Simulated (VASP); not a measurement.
# PtS2 (P1) in VASP: single point with PBEsol

Aim: the single point of PtS2 with PBEsol.

Program: VASP 6.6.1. These are calculated values, not measurements. Logs are shortened: lines on timing, memory, paths and dates and some standing lists are left out, and cuts for length are marked.

## 1. The cell of the first run

The typed cell holds 3 atoms: a = 3.543 Å, b = 3.543 Å, c = 5.039 Å, α = 90.00°, β = 90.00°, γ = 120.00°.

## 2. Single point, PBEsol (atom 2 (S) moved by (-0.200, -0.200) A along x and y)

Contents of INCAR:

```
SYSTEM = PtS2
ALGO = Normal ; EDIFF = 1E-6
ENCUT = 520 ; GGA = PS
ISIF = 2 ; ISMEAR = 0
LASPH = .TRUE. ; LCHARG = .FALSE.
LREAL = .FALSE. ; LWAVE = .FALSE.
NBANDS = 18 ; NELM = 100
PREC = Accurate ; SIGMA = 0.05
```

Contents of KPOINTS:

```
k-points
0
G
  12 12 8
  0 0 0
```

Contents of POSCAR:

```
PtS2
1.0
    3.5431994758      0.0000000000      0.0000000000
   -1.7715997379      3.0685007567      0.0000000000
    0.0000000000      0.0000000000      5.0388000000
Pt S
1 2
Direct
    0.0000000000      0.0000000000      0.0000000000
    0.2442979697      0.6014882568      0.2500000000
    0.6666666667      0.3333333333      0.7500000000
```

Potentials or basis: VASP PAW PBE potentials, release 64 (Pt, S).

Command:

```sh
$ cat potpaw_PBE.64/Pt/POTCAR potpaw_PBE.64/S/POTCAR > POTCAR
$ mpirun -np 1 vasp_std > vasp.out
```

OUTCAR:

```text
SYSTEM = PtS2
   EDIFF = 1E-6
   ENCUT = 520
   GGA = PS
   ISIF = 2
   ISMEAR = 0
   LASPH = .TRUE.
   LREAL = .FALSE.
   NELM = 100
   PREC = Accurate

 ion  position               nearest neighbor table
   1  0.000  0.000  0.000-   2 2.24   2 2.36   3 2.40   3 2.40   3 2.40   2 2.64
   2  0.244  0.601  0.250-   1 2.24   1 2.36   1 2.64
   3  0.667  0.333  0.750-   1 2.40   1 2.40   1 2.40

  LATTYP: Found a hexagonal cell.
 ALAT       =     3.5431994758
 C/A-ratio  =     1.4221045229

  Lattice vectors:

 A1 = (   3.5431994758,   0.0000000000,   0.0000000000)
 A2 = (  -1.7715997379,   3.0685007567,   0.0000000000)
 A3 = (   0.0000000000,   0.0000000000,   5.0388000000)

Analysis of symmetry for initial positions (statically):
=====================================================================
 Subroutine PRICEL returns:
 Original cell was already a primitive cell.

 Routine SETGRP: Setting up the symmetry group for a
 hexagonal supercell.

 Subroutine GETGRP returns: Found  1 space group operations
 (whereof  1 operations were pure point group operations)
 out of a pool of 24 trial point group operations.

The static configuration has the point symmetry C_1 .

Analysis of symmetry for dynamics (positions and initial velocities):
=====================================================================
 Subroutine PRICEL returns:
 Original cell was already a primitive cell.

 Routine SETGRP: Setting up the symmetry group for a
 hexagonal supercell.

 Subroutine GETGRP returns: Found  1 space group operations
 (whereof  1 operations were pure point group operations)
 out of a pool of 24 trial point group operations.

The dynamic configuration has the point symmetry C_1 .

 Subroutine INISYM returns: Found  1 space group operations
 (whereof  1 operations are pure point group operations),
 and found     1 'primitive' translations

----------------------------------------------------------------------------------------

                                     Primitive cell

  volume of cell :      54.7834

  direct lattice vectors                    reciprocal lattice vectors
     3.543199476  0.000000000  0.000000000     0.282230794  0.162946025  0.000000000
    -1.771599738  3.068500757  0.000000000     0.000000000  0.325892049  0.000000000
     0.000000000  0.000000000  5.038800000     0.000000000  0.000000000  0.198459951

  length of vectors
     3.543199476  3.543199476  5.038800000     0.325892049  0.325892049  0.198459951

  position of ions in fractional coordinates (direct lattice)
     0.000000000  0.000000000  0.000000000
     0.244297970  0.601488257  0.250000000
     0.666666667  0.333333333  0.750000000

  ion indices of the primitive-cell ions
   primitive index   ion index
                 1           1
                 2           2
                 3           3

----------------------------------------------------------------------------------------

 KPOINTS: k-points

Automatic generation of k-mesh.
 Grid dimensions read from file:
 generate k-points for:   12   12    8

 Generating k-lattice:

  Cartesian coordinates                     Fractional coordinates (reciprocal lattice)
     0.023519233  0.013578835  0.000000000     0.083333333  0.000000000  0.000000000
     0.000000000  0.027157671  0.000000000     0.000000000  0.083333333  0.000000000
     0.000000000  0.000000000  0.024807494     0.000000000  0.000000000  0.125000000

  Length of vectors
     0.027157671  0.027157671  0.024807494

  Shift w.r.t. Gamma in fractional coordinates (k-lattice)
     0.000000000  0.000000000  0.000000000

 Subroutine IBZKPT returns following result:
 ===========================================

 Found    580 irreducible k-points:

 Following reciprocal coordinates:
            Coordinates               Weight
  0.000000  0.000000  0.000000      1.000000
  0.083333  0.000000  0.000000      2.000000
  0.000000  0.083333  0.000000      2.000000
 -0.083333  0.083333  0.000000      2.000000
  0.166667  0.000000  0.000000      2.000000
  0.000000  0.166667  0.000000      2.000000
[... 16 lines left out ...]
  0.166667  0.083333  0.000000      2.000000
 -0.083333  0.250000  0.000000      2.000000
 [... further k-points ...]
   k-points           NKPTS =    580   k-points in BZ     NKDIM =    580   number of bands    NBANDS=     18
   number of dos      NEDOS =    301   number of ions     NIONS =      3
   total plane-waves  NPLWV =  31360
   dimension x,y,z NGX =    28 NGY =   28 NGZ =   40
   dimension x,y,z NGXF=    56 NGYF=   56 NGZF=   80
   ions per type =               1   2
   NGX,Y,Z   is equivalent  to a cutoff of  13.14, 13.14, 13.20 a.u.
   NGXF,Y,Z  is equivalent  to a cutoff of  26.28, 26.28, 26.39 a.u.
 SYSTEM =  PtS2
   PREC   = accura    normal or accurate (medium, high low for compatibility)
   ISTART =      0    job   : 0-new  1-cont  2-samecut
   ICHARG =      2    charge: 1-file 2-atom 10-const
   ISPIN  =      1    spin polarized calculation?
   LNONCOLLINEAR =      F non collinear calculations
   LSORBIT =      F    spin-orbit coupling
   LASPH  =      T    aspherical Exc in radial PAW
   ENCUT  =  520.0 eV  38.22 Ry    6.18 a.u.   6.59  6.59  9.37*2*pi/ulx,y,z
   NELM   =    100;   NELMIN=  2; NELMDL= -5     # of ELM steps
   EDIFF  = 0.1E-05   stopping-criterion for ELM
   LREAL  =      F    real-space projection
   EDIFFG = 0.1E-04   stopping-criterion for IOM
   NSW    =      0    number of steps for IOM
   IBRION =     -1    ionic relax: 0-MD 1-quasi-New 2-CG
   NFREE  =      0    steps in history (QN), initial steepest desc. (CG)
   ISIF   =      2    stress and relaxation
   ISYM   =      2    0-nonsym 1-usesym 2-fastsym
   POTIM  = 0.5000    time-step for ionic-motion
   TEBEG  =    0.0;   TEEND  =   0.0 temperature during run
   PSTRESS=    0.0 pullay stress
   NELECT =      22.0000    total number of electrons
   NUPDOWN=      -1.0000    fix difference up-down
   EMIN   =  10.00;   EMAX   =-10.00  energy-range for DOS
   EFERMI =   0.00;   METHOD = LEGACY
   ISMEAR =     0;   SIGMA  =   0.05  broadening in eV -4-tet -1-fermi 0-gaus
   EFERMI_NEDOS =   21; number of points for ismear=-14 and -15
   IALGO  =     38    algorithm
   IMIX   =      4    mixing-type and parameters
     AMIX     =   0.40;   BMIX     =  1.00
     AMIX_MAG =   1.60;   BMIX_MAG =  1.00
  volume/ion in A,a.u.               =      18.26       123.23
  Fermi-wavevector in a.u.,A,eV,Ry     =   1.207812  2.282434 19.848319  1.458810
  Thomas-Fermi vector in A             =   2.343439
   LORBIT       =      0    0 simple, 1 ext, 2 COOP (PROOUT), +10 PAW based schemes
   GGA     = PS    functional components
   LHFCALC =     F    Hartree Fock is set to
   AEXX    =    0.0000 exact exchange contribution
   IVDW    =     0    specifies the selected vdW correction
   LEPSILON=     F    determine dielectric tensor
   LRPA    =     F    only Hartree local field effects (RPA)
 non-spin polarized calculation
 Gauss-broadening in eV      SIGMA  =   0.05
  energy-cutoff  :      520.00
  volume of cell :       54.78
 maximum number of plane-waves:      1507
   NGX = 13   NGY = 13   NGZ = 19

 number of electron      22.0000000 magnetization

 Free energy of the ion-electron system (eV)
  ---------------------------------------------------
  ext. energy  EPLUGINS =         0.00000000
  ---------------------------------------------------
  free energy    TOTEN  =       -16.66441357 eV

  energy without entropy =      -16.66441253  energy(sigma->0) =      -16.66441305

 E-fermi :   6.8962     XC(G=0): -10.8785

 val. band max:        6.7893033837   @ k =  -0.1667   0.0000   0.2500
 cond. band min:       7.0045871119   @ k =  -0.2500   0.0000   0.2500
 fundamental gap:      0.2152837282
 Fermi energy:         6.8962217507

 k-point     1 :       0.0000    0.0000    0.0000
  band No.  band energies     occupation
      1      -8.5665      2.00000
      2      -5.6763      2.00000
      3      -0.4669      2.00000
      4       0.0932      2.00000
      5       0.5246      2.00000
      6       2.6967      2.00000
[... 10 lines left out ...]
     17      15.2682      0.00000
     18      18.6753      0.00000

 k-point     2 :       0.0833    0.0000    0.0000
  band No.  band energies     occupation
      1      -8.4851      2.00000
      2      -5.7029      2.00000
      3      -0.3888      2.00000
      4       0.1270      2.00000
      5       0.5614      2.00000
      6       2.6576      2.00000
[... 10 lines left out ...]
     17      15.4951      0.00000
     18      18.1938      0.00000

 k-point     3 :       0.0000    0.0833    0.0000
  band No.  band energies     occupation
      1      -8.4763      2.00000
      2      -5.7189      2.00000
      3      -0.3618      2.00000
      4       0.1597      2.00000
      5       0.5937      2.00000
      6       2.5116      2.00000
[... 10 lines left out ...]
     17      15.1190      0.00000
     18      17.4148      0.00000

 k-point     4 :      -0.0833    0.0833    0.0000
  band No.  band energies     occupation
      1      -8.4778      2.00000
      2      -5.7148      2.00000
      3      -0.3669      2.00000
      4       0.1484      2.00000
      5       0.5818      2.00000
      6       2.5126      2.00000
[... 375 lines left out ...]
      4       0.2045      2.00000
      5       0.6391      2.00000
      6       2.4014      2.00000
[... 10 lines left out ...]
     17      15.8054      0.00000
     18      17.1029      0.00000

 k-point    23 :       0.1667    0.0833    0.0000
  band No.  band energies     occupation
      1      -8.0189      2.00000
      2      -5.8623      2.00000
      3       0.0374      2.00000
      4       0.3380      2.00000
      5       0.8538      2.00000
      6       2.0966      2.00000
[... 10 lines left out ...]
     17      15.7231      0.00000
     18      16.3422      0.00000

 k-point    24 :      -0.0833    0.2500    0.0000
  band No.  band energies     occupation
      1      -7.9599      2.00000
      2      -5.9379      2.00000
      3       0.2716      2.00000
      4       0.5255      2.00000
      5       0.9493      2.00000
      6       1.6414      2.00000
[... 10 lines left out ...]
     17      15.3881      0.00000
     18      16.1815      0.00000

 [... further k-points ...]

------------------------ aborting loop because EDIFF is reached ----------------------------------------

  FORCE on cell =-STRESS in cart. coord.  units (eV):
  Direction    XX          YY          ZZ          XY          YZ          ZX
  --------------------------------------------------------------------------------------
  -------------------------------------------------------------------------------------
  Total       -0.9138460      1.1613674     -0.6179133     -0.6531660      2.0878363      1.2244156
  in kB      -26.7260403     33.9649725    -18.0712898    -19.1022806     61.0601775     35.8088591
  external PRESSURE =      -3.6107859 kB  Pullay stress =       0.0000000 kB

 VOLUME and BASIS-vectors are now :
 -----------------------------------------------------------------------------
  energy-cutoff  :      520.00
  volume of cell :       54.78
      direct lattice vectors                 reciprocal lattice vectors
     3.543199476  0.000000000  0.000000000     0.282230794  0.162946025  0.000000000
    -1.771599738  3.068500757  0.000000000     0.000000000  0.325892049  0.000000000
     0.000000000  0.000000000  5.038800000     0.000000000  0.000000000  0.198459951

 POSITION                                       TOTAL-FORCE (eV/Angst)
 -----------------------------------------------------------------------------------
      0.00000      0.00000      0.00000        -1.046588     -1.614140     -0.601876
     -0.20000      1.84567      1.25970         1.086720      1.723338      0.135146
      1.77160      1.02283      3.77910        -0.040132     -0.109198      0.466730
 -----------------------------------------------------------------------------------
    total drift:                                0.000013     -0.000020      0.000110

  FREE ENERGIE OF THE ION-ELECTRON SYSTEM (eV)
  ---------------------------------------------------
  free  energy   TOTEN  =       -16.6644135673 eV

  energy  without entropy=      -16.6644125332  energy(sigma->0) =      -16.66441305
```

Wall time 7.3 min (1 thread of Intel Xeon 8481C, shared host); peak memory 0.61 GiB.

Results:

```
Free energy            : -16.6644 eV
Pressure               : -0.4 GPa
Largest force          : 2.042 eV/Å
Band gap on the k mesh : 0.22 eV (least direct gap 0.33 eV)
```

Forces in eV/Å, atoms in the order of the input:
```
Pt  -1.047 -1.614 -0.602
S    1.087  1.723  0.135
S   -0.040 -0.109  0.467
```

Caveat: the cell differs from its parent crystal (atom 2 (S) moved by (-0.200, -0.200) A along x and y); the stress differs along the axes, from -3 to 3 GPa; the PAW data sets were made with another functional, which shifts forces and pressure a little; spin-orbit coupling is left out, which moves the levels of the heavy elements.
